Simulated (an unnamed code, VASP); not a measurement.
**Two plane-wave programs on BaIrO3**

File INCAR:

```
SYSTEM = BaIrO3
ALGO = Normal ; EDIFF = 1E-7
ENCUT = 520 ; GGA = CA
ISIF = 2 ; ISMEAR = -1
LASPH = .True. ; LCHARG = .False.
LREAL = .False. ; LWAVE = .False.
NBANDS = 26 ; NELM = 60
PREC = Accurate ; SIGMA = 0.1
```

KPOINTS

```
k-points
0
Gamma
  6 6 6
  0 0 0
```

The input POSCAR:

```
BaIrO3
1.0
    4.1009000000      0.0000000000      0.0000000000
    0.0000000000      4.1009000000      0.0000000000
    0.0000000000      0.0000000000      4.1009000000
Ba Ir O
1 1 3
Direct
    0.5000000000      0.5000000000      0.5000000000
    0.0000000000      0.0000000000      0.0000000000
    0.5000000000      0.0000000000      0.0000000000
    0.0000000000      0.5024384891      0.0000000000
    0.0000000000      0.0000000000      0.5000000000
```

Input for the unnamed code:

```yaml
crystal:
  lattice:
    - [4.1009, 0.0, 0.0]
    - [0.0, 4.1009, 0.0]
    - [0.0, 0.0, 4.1009]
  atoms:
    - { symbol: Ba, position: [0.5, 0.5, 0.5] }
    - { symbol: Ir, position: [0.0, 0.0, 0.0] }
    - { symbol: O, position: [0.5, 0.0, 0.0] }
    - { symbol: O, position: [0.0, 0.5024384891121461, 0.0] }
    - { symbol: O, position: [0.0, 0.0, 0.5] }
kpoints:
  mp_grid:
    grid: [6, 6, 6]
hamiltonian:
  xc: lda
  pseudopotentials:
    kind: paw
scf:
  convergence:
    dr2_threshold: 1.0e-08
  occupations:
    method: fermi_dirac
output:
  forces: true
```

Alike in both runs: task single point; functional LDA; k mesh 6 × 6 × 6; no spin polarisation.

```csv
,VASP,unnamed code
version,VASP 6.6.1,unnamed code
potentials or method,"VASP PAW LDA potentials, release 64 (Ba_sv, Ir, O), cutoff 520 eV","plane waves, PAW"
occupations,"fermi-dirac, width 0.1 eV",fermi-dirac
valence electrons in the cell,37,45
```

|  | VASP | unnamed code | unnamed code less VASP |
| --- | --- | --- | --- |
| rms of the force components (eV/Å) | 0.038 | 0.032 | -0.0057 |

LDA's correlation is that of Perdew and Zunger in VASP and of Perdew and Wang (1992) in the unnamed code. Atom by atom the forces differ by 0.006 eV/Å (rms over components). VASP's potentials hold 37 valence electrons a cell and the unnamed code's 45, so a difference there can come from the potentials and not from the codes.

Neither program's run includes spin-orbit coupling.
